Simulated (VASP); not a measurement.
# TiTe2 in VASP: further runs

Aim: see how the results for TiTe2 move with the level of theory and the settings. Levels: PBE, LDA. Tasks: single point.

Program: VASP 6.6.1. These are calculated values, not measurements. Logs are shortened: lines on timing, memory, paths and dates and some standing lists are left out, and cuts for length are marked.

## (1) The cell of the first run

The cell holds a slab with vacuum, 3 atoms: a = 3.679 Å, b = 3.679 Å, c = 32.924 Å, α = 90.00°, β = 90.00°, γ = 120.00°.

## (2) Single point, PBE

INCAR

```
PREC     = Accurate       # precision mode
ENCUT    = 400            # plane-wave cutoff, eV
EDIFF    = 1E-6           # SCF threshold, eV
ISMEAR   = 0              # smearing method
SIGMA    = 0.1            # smearing width, eV
LREAL    = False          # projectors in reciprocal space
LASPH    = True           # aspherical terms in the spheres
NELM     = 120            # most SCF steps
ALGO     = Normal         # electronic algorithm
ISIF     = 2              # what is computed and relaxed
LWAVE    = False          # write WAVECAR
LCHARG   = False          # write CHGCAR
LDIPOL   = True         
IDIPOL   = 3            
DIPOL    = 0.5 0.5 0.500
GGA      = PE             # functional
NBANDS   = 19             # bands
GGA_COMPAT= False        
NELMDL   = -8
```

KPOINTS

```
Automatic mesh
0
Gamma
  15 15 1
```

POSCAR

```
TiTe2
1.0
    3.6786895053      0.0000000000      0.0000000000
   -1.8393447526      3.1858385642      0.0000000000
    0.0000000000      0.0000000000     32.9236842428
Te Ti
2 1
Direct
    0.3333333333      0.6666666667      0.4464653861
    0.6666666667      0.3333333333      0.5535346139
    0.0000000000      0.0000000000      0.5000000000
```

Potentials or basis: VASP PAW PBE potentials, release 64 (Te, Ti_sv).

Command:

```bash
$ cat potpaw_PBE.64/Te/POTCAR potpaw_PBE.64/Ti_sv/POTCAR > POTCAR
$ mpirun -np 1 vasp_std > vasp.out
```

OUTCAR:

```text
PREC = Accurate
   ENCUT = 400
   EDIFF = 1E-6
   ISMEAR = 0
   LREAL = False
   LASPH = True
   NELM = 120
   ISIF = 2
   GGA = PE
   NELMDL = -8

 ion  position               nearest neighbor table
   1  0.333  0.667  0.446-   3 2.76   3 2.76   3 2.76
   2  0.667  0.333  0.554-   3 2.76   3 2.76   3 2.76
   3  0.000  0.000  0.500-   1 2.76   2 2.76   1 2.76   2 2.76   2 2.76   1 2.76

  LATTYP: Found a hexagonal cell.
 ALAT       =     3.6786895053
 C/A-ratio  =     8.9498404786

  Lattice vectors:

 A1 = (   3.6786895053,   0.0000000000,   0.0000000000)
 A2 = (  -1.8393447526,   3.1858385642,   0.0000000000)
 A3 = (   0.0000000000,   0.0000000000,  32.9236842428)

Analysis of symmetry for initial positions (statically):
=====================================================================
 Subroutine PRICEL returns:
 Original cell was already a primitive cell.

 Routine SETGRP: Setting up the symmetry group for a
 hexagonal supercell.

 Subroutine GETGRP returns: Found 12 space group operations
 (whereof 12 operations were pure point group operations)
 out of a pool of 24 trial point group operations.

The static configuration has the point symmetry D_3d.

Analysis of symmetry for dynamics (positions and initial velocities):
=====================================================================
 Subroutine PRICEL returns:
 Original cell was already a primitive cell.

 Routine SETGRP: Setting up the symmetry group for a
 hexagonal supercell.

 Subroutine GETGRP returns: Found 12 space group operations
 (whereof 12 operations were pure point group operations)
 out of a pool of 24 trial point group operations.

The dynamic configuration has the point symmetry D_3d.

 Subroutine INISYM returns: Found 12 space group operations
 (whereof 12 operations are pure point group operations),
 and found     1 'primitive' translations

----------------------------------------------------------------------------------------

                                     Primitive cell

  volume of cell :     385.8561

  direct lattice vectors                    reciprocal lattice vectors
     3.678689505  0.000000000  0.000000000     0.271835935  0.156944550  0.000000000
    -1.839344753  3.185838564  0.000000000     0.000000000  0.313889100  0.000000000
     0.000000000  0.000000000 32.923684243     0.000000000  0.000000000  0.030373271

  length of vectors
     3.678689505  3.678689505 32.923684243     0.313889100  0.313889100  0.030373271

  position of ions in fractional coordinates (direct lattice)
     0.333333333  0.666666667  0.446465386
     0.666666667  0.333333333  0.553534614
     0.000000000  0.000000000  0.500000000

  ion indices of the primitive-cell ions
   primitive index   ion index
                 1           1
                 2           2
                 3           3

----------------------------------------------------------------------------------------

 KPOINTS: Automatic mesh

Automatic generation of k-mesh.
 Grid dimensions read from file:
 generate k-points for:   15   15    1

 Generating k-lattice:

  Cartesian coordinates                     Fractional coordinates (reciprocal lattice)
     0.018122396  0.010462970  0.000000000     0.066666667 -0.000000000  0.000000000
     0.000000000  0.020925940  0.000000000     0.000000000  0.066666667  0.000000000
     0.000000000  0.000000000  0.030373271     0.000000000  0.000000000  1.000000000

  Length of vectors
     0.020925940  0.020925940  0.030373271

  Shift w.r.t. Gamma in fractional coordinates (k-lattice)
     0.000000000  0.000000000  0.000000000

 Subroutine IBZKPT returns following result:
 ===========================================

 Found     27 irreducible k-points:

 Following reciprocal coordinates:
            Coordinates               Weight
  0.000000  0.000000  0.000000      1.000000
  0.066667 -0.000000  0.000000      6.000000
  0.133333  0.000000  0.000000      6.000000
  0.200000 -0.000000  0.000000      6.000000
  0.266667  0.000000  0.000000      6.000000
  0.333333 -0.000000  0.000000      6.000000
[... 16 lines left out ...]
  0.333333  0.200000  0.000000     12.000000
  0.400000  0.200000  0.000000      6.000000
 [... further k-points ...]
   k-points           NKPTS =     27   k-points in BZ     NKDIM =     27   number of bands    NBANDS=     19
   number of dos      NEDOS =    301   number of ions     NIONS =      3
   total plane-waves  NPLWV = 124416
   dimension x,y,z NGX =    24 NGY =   24 NGZ =  216
   dimension x,y,z NGXF=    48 NGYF=   48 NGZF=  432
   ions per type =               2   1
   NGX,Y,Z   is equivalent  to a cutoff of  10.85, 10.85, 10.91 a.u.
   NGXF,Y,Z  is equivalent  to a cutoff of  21.69, 21.69, 21.81 a.u.
 SYSTEM =  unknown system
   PREC   = accura    normal or accurate (medium, high low for compatibility)
   ISTART =      0    job   : 0-new  1-cont  2-samecut
   ICHARG =      2    charge: 1-file 2-atom 10-const
   ISPIN  =      1    spin polarized calculation?
   LNONCOLLINEAR =      F non collinear calculations
   LSORBIT =      F    spin-orbit coupling
   LASPH  =      T    aspherical Exc in radial PAW
   ENCUT  =  400.0 eV  29.40 Ry    5.42 a.u.   6.00  6.00 53.69*2*pi/ulx,y,z
   NELM   =    120;   NELMIN=  2; NELMDL= -8     # of ELM steps
   EDIFF  = 0.1E-05   stopping-criterion for ELM
   LREAL  =      F    real-space projection
   EDIFFG = 0.1E-04   stopping-criterion for IOM
   NSW    =      0    number of steps for IOM
   IBRION =     -1    ionic relax: 0-MD 1-quasi-New 2-CG
   NFREE  =      0    steps in history (QN), initial steepest desc. (CG)
   ISIF   =      2    stress and relaxation
   ISYM   =      2    0-nonsym 1-usesym 2-fastsym
   POTIM  = 0.5000    time-step for ionic-motion
   TEBEG  =    0.0;   TEEND  =   0.0 temperature during run
   PSTRESS=    0.0 pullay stress
   NELECT =      24.0000    total number of electrons
   NUPDOWN=      -1.0000    fix difference up-down
   EMIN   =  10.00;   EMAX   =-10.00  energy-range for DOS
   EFERMI =   0.00;   METHOD = LEGACY
   ISMEAR =     0;   SIGMA  =   0.10  broadening in eV -4-tet -1-fermi 0-gaus
   EFERMI_NEDOS =   21; number of points for ismear=-14 and -15
   IALGO  =     38    algorithm
   IMIX   =      4    mixing-type and parameters
     AMIX     =   0.40;   BMIX     =  1.00
     AMIX_MAG =   1.60;   BMIX_MAG =  1.00
  volume/ion in A,a.u.               =     128.62       867.96
  Fermi-wavevector in a.u.,A,eV,Ry     =   0.648640  1.225751  5.724425  0.420733
  Thomas-Fermi vector in A             =   1.717337
   LORBIT       =      0    0 simple, 1 ext, 2 COOP (PROOUT), +10 PAW based schemes
   GGA     = PE    functional components
   LHFCALC =     F    Hartree Fock is set to
   AEXX    =    0.0000 exact exchange contribution
   IVDW    =     0    specifies the selected vdW correction
   LEPSILON=     F    determine dielectric tensor
   LRPA    =     F    only Hartree local field effects (RPA)
 non-spin polarized calculation
 Gauss-broadening in eV      SIGMA  =   0.10
  energy-cutoff  :      400.00
  volume of cell :      385.86
 maximum number of plane-waves:      7098
 NGX is ok and might be reduce to    24

 number of electron      23.9999989 magnetization

 dipolmoment           0.000000      0.000000     -0.000000 electrons x Angstroem

 Free energy of the ion-electron system (eV)
  ---------------------------------------------------
  ext. energy  EPLUGINS =         0.00000000
  ---------------------------------------------------
  free energy    TOTEN  =       -16.16858386 eV

  energy without entropy =      -16.16206755  energy(sigma->0) =      -16.16532570

 E-fermi :  -2.3195     XC(G=0):  -2.3994

 val. band max:       -2.3307166927   @ k =   0.0667   0.0667   0.0000
 cond. band min:      -2.3078430012   @ k =   0.1333   0.0000   0.0000
 fundamental gap:      0.0228736916
 Fermi energy:        -2.3195411421

 k-point     1 :       0.0000    0.0000    0.0000
  band No.  band energies     occupation
      1     -59.7511      2.00000
      2     -36.0100      2.00000
      3     -36.0100      2.00000
      4     -35.9862      2.00000
      5     -14.5647      2.00000
      6     -13.7616      2.00000
[... 11 lines left out ...]
     18       1.7251      0.00000
     19       2.0314      0.00000

 k-point     2 :       0.0667   -0.0000    0.0000
  band No.  band energies     occupation
      1     -59.7510      2.00000
      2     -36.0124      2.00000
      3     -36.0106      2.00000
      4     -35.9856      2.00000
      5     -14.5117      2.00000
      6     -13.7248      2.00000
[... 11 lines left out ...]
     18       1.8176      0.00000
     19       2.1001      0.00000

 k-point     3 :       0.1333    0.0000    0.0000
  band No.  band energies     occupation
      1     -59.7505      2.00000
      2     -36.0191      2.00000
      3     -36.0121      2.00000
      4     -35.9841      2.00000
      5     -14.3556      2.00000
      6     -13.6174      2.00000
[... 11 lines left out ...]
     18       2.0392      0.00000
     19       2.2982      0.00000

 k-point     4 :       0.2000   -0.0000    0.0000
  band No.  band energies     occupation
      1     -59.7498      2.00000
      2     -36.0289      2.00000
      3     -36.0144      2.00000
      4     -35.9818      2.00000
      5     -14.1065      2.00000
      6     -13.4491      2.00000
[... 407 lines left out ...]
     18       3.0091      0.00000
     19       3.4752      0.00000

 k-point    23 :       0.3333    0.2000    0.0000
  band No.  band energies     occupation
      1     -59.7470      2.00000
      2     -36.0566      2.00000
      3     -36.0331      2.00000
      4     -35.9731      2.00000
      5     -12.7737      2.00000
      6     -12.6596      2.00000
[... 11 lines left out ...]
     18       2.7764      0.00000
     19       3.3285      0.00000

 k-point    24 :       0.4000    0.2000    0.0000
  band No.  band energies     occupation
      1     -59.7469      2.00000
      2     -36.0577      2.00000
      3     -36.0344      2.00000
      4     -35.9726      2.00000
      5     -12.6552      2.00000
      6     -12.6354      2.00000
[... 11 lines left out ...]
     18       2.7676      0.00000
     19       3.2154      0.00000

 [... further k-points ...]

------------------------ aborting loop because EDIFF is reached ----------------------------------------

 vacuum level on the upper side and lower side of the slab       (xc-potential included)        -0.110        -0.110

  FORCE on cell =-STRESS in cart. coord.  units (eV):
  Direction    XX          YY          ZZ          XY          YZ          ZX
  --------------------------------------------------------------------------------------
  -------------------------------------------------------------------------------------
  Total        1.0144721      1.0144721      0.3912654      0.0000000      0.0000000      0.0000000
  in kB        4.2123588      4.2123588      1.6246381      0.0000000      0.0000000      0.0000000
  external PRESSURE =       3.3497853 kB  Pullay stress =       0.0000000 kB

 VOLUME and BASIS-vectors are now :
 -----------------------------------------------------------------------------
  energy-cutoff  :      400.00
  volume of cell :      385.86
      direct lattice vectors                 reciprocal lattice vectors
     3.678689505  0.000000000  0.000000000     0.271835935  0.156944550  0.000000000
    -1.839344753  3.185838564  0.000000000     0.000000000  0.313889100  0.000000000
     0.000000000  0.000000000 32.923684243     0.000000000  0.000000000  0.030373271

 POSITION                                       TOTAL-FORCE (eV/Angst)
 -----------------------------------------------------------------------------------
     -0.00000      2.12389     14.69929         0.000000      0.000000     -0.133035
      1.83934      1.06195     18.22440         0.000000     -0.000000      0.133035
      0.00000      0.00000     16.46184        -0.000000      0.000000      0.000000
 -----------------------------------------------------------------------------------
    total drift:                               -0.000000     -0.000000      0.000000

  FREE ENERGIE OF THE ION-ELECTRON SYSTEM (eV)
  ---------------------------------------------------
  free  energy   TOTEN  =       -16.1685838603 eV

  energy  without entropy=      -16.1620675470  energy(sigma->0) =      -16.16532570

 vacuum level on the upper side and lower side of the slab         2.320         2.320
```

Run time: 4.4 min. Hardware: 1 thread of Intel Xeon 8481C, shared host; peak memory 0.4 GiB.

What came out:

* Free energy: -16.1686 eV
* Largest force: 0.133 eV/Å
* Band gap on the k mesh: zero (bands 12 and 13 overlap by 0.67 eV)

Forces on the atoms (eV/Å):
```
Te   0.000  0.000 -0.133
Te   0.000  0.000  0.133
Ti   0.000  0.000  0.000
```

Caveat: spin-orbit coupling is left out, which moves the levels of the heavy elements.

## (3) Single point, LDA

This run uses another cell than the first one.

INCAR

```
PREC     = Accurate       # precision mode
ENCUT    = 400            # plane-wave cutoff, eV
EDIFF    = 1E-6           # SCF threshold, eV
ISMEAR   = 0              # smearing method
SIGMA    = 0.1            # smearing width, eV
LREAL    = F              # projectors in reciprocal space
LASPH    = T              # aspherical terms in the spheres
NELM     = 120            # most SCF steps
ALGO     = Normal         # electronic algorithm
ISIF     = 2              # what is computed and relaxed
LWAVE    = F              # write WAVECAR
LCHARG   = T              # write CHGCAR
LDIPOL   = T            
IDIPOL   = 3            
DIPOL    = 0.5 0.5 0.500
LELF     = T              # ELF
LVHAR    = T            
LVACPOTAV= T            
NBANDS   = 19             # bands
GGA_COMPAT= F            
NELMDL   = -8
```

KPOINTS

```
regular mesh
0
Gamma
  15 15 1
```

POSCAR

```
TiTe2
1.0
    3.6259347081      0.0000000000      0.0000000000
   -1.8129673540      3.1401515697      0.0000000000
    0.0000000000      0.0000000000     32.9236842428
Te Ti
2 1
Direct
    0.3333333333      0.6666666667      0.4472292027
    0.6666666667      0.3333333333      0.5527707973
    0.0000000000      0.0000000000      0.5000000000
```

Potentials or basis: VASP PAW LDA potentials, release 64 (Te, Ti_sv).

Command:

```bash
$ cat potpaw_LDA.64/Te/POTCAR potpaw_LDA.64/Ti_sv/POTCAR > POTCAR
$ mpirun -np 1 vasp_std > vasp.out
```

Wall time 3 min (1 thread of Intel Xeon (Emerald Rapids), shared host); peak memory 0.34 GiB.

Results (log left out):

```
Free energy                     : -18.0821 eV
Largest force                   : 0.038 eV/Å
Band gap on the k mesh          : zero (bands 12 and 13 overlap by 0.72 eV)
Work function of the upper face : 4.99 eV
Work function of the lower face : 4.99 eV
```

Forces in eV/Å, atoms in the order of the input:
```
Te   0.000  0.000 -0.038
Te   0.000  0.000  0.038
Ti   0.000  0.000  0.000
```

Levels at points of the mesh, in eV from the Fermi level:
| k point | band 10 | band 11 | band 12 | band 13 | band 14 | band 15 |
| --- | --- | --- | --- | --- | --- | --- |
| (0.00, 0.00, 0.00) | -1.41 | 0.36 | 0.46 | 0.46 | 1.49 | 1.49 |

Caveat: spin-orbit coupling is left out, which moves the levels of the heavy elements.

The gap in the log of VASP goes by the Fermi energy; the results here count the filled bands.